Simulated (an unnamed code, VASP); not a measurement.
# YN in VASP and in the unnamed code

INCAR

```
SYSTEM = YN
ALGO     = Normal         ! electronic algorithm
EDIFF    = 1E-6           ! SCF threshold, eV
ENCUT    = 600            ! plane-wave cutoff, eV
GGA      = PE             ! functional
GGA_COMPAT= .False.      
ISIF     = 2              ! what is computed and relaxed
ISMEAR   = -1             ! smearing method
LASPH    = .True.         ! aspherical terms in the spheres
LCHARG   = .False.        ! write CHGCAR
LREAL    = .False.        ! projectors in reciprocal space
LWAVE    = .False.        ! write WAVECAR
NBANDS   = 15             ! bands
NELM     = 120            ! most SCF steps
PREC     = Accurate       ! precision mode
SIGMA    = 0.04           ! smearing width, eV
```

File KPOINTS:

```
k-points
0
Gamma
  5 5 5
  0 0 0
```

Contents of POSCAR:

```
YN
1.0
    3.3548900000      0.0000000000      0.0000000000
   -1.6774400000      2.9054200000      0.0000000000
    0.0000000000      0.0000000000      3.0527200000
Y N
1 1
Direct
    0.6666700000      0.3333300000      0.0000000000
    0.3333300000      0.6666700000      0.5000000000
```

input.yaml

```yaml
crystal:
  lattice:
    - [3.35489, 0.0, 0.0]
    - [-1.67744, 2.90542, 0.0]
    - [0.0, 0.0, 3.05272]
  atoms:
    - { symbol: "Y", position: [0.66667, 0.33333, 0.0] }
    - { symbol: "N", position: [0.33333, 0.66667, 0.5] }
kpoints:
  mp_grid: { grid: [5, 5, 5] }
scf:
  occupations: { method: fermi_dirac, width: 0.04 }
hamiltonian:
  xc: pbe
  pseudopotentials: { kind: all_electron, lapw: { basis_error: 0.002 } }
output:
  forces: true
  stress: true
  eigenvalues: true
```

Alike in both runs: task single point; functional PBE; k mesh 5 × 5 × 5; occupations fermi-dirac, width 0.04 eV; no spin polarisation.

|  | VASP | unnamed code |
| --- | --- | --- |
| version | VASP 6.6.1 | unnamed code |
| potentials or method | VASP PAW PBE potentials, release 64 (Y_sv, N), cutoff 600 eV | all-electron LAPW, scalar-relativistic |

```csv
,VASP,unnamed code,unnamed code less VASP
gap on the k mesh at the Fermi level (eV),0.13,0.12,-0.005
least direct gap on the mesh (eV),0.13,0.12,-0.005
pressure (GPa),-0.3,0.0,+0.24
"traceless stress, the component that is largest in VASP (GPa)",0.16,0.15,-0.009
```

The unnamed code ran all-electron here, and VASP with PAW potentials.

The k mesh is coarse, so the values compare programs but aren't converged.

Cost of the runs:

|  | VASP | unnamed code |
| --- | --- | --- |
| wall time | not given | 7.3 s |
| run on | 1 core | 1 thread |
| processor | Intel Xeon 6975P-C | Intel Xeon at 2.5 GHz (Skylake/Cascade Lake) |
| launch command | `mpirun -np 1 vasp_std > vasp.out` | `dft run input.yaml --threads 1 --pin off --max-ram 3072MiB --backend cpu --events-out ev --progress --plain --runs-dir out` |

Each time is that of a single run on a shared host, so it is rough. A time includes anything else that the run computed. The unnamed code was a development build. These times show the scale of the cost.
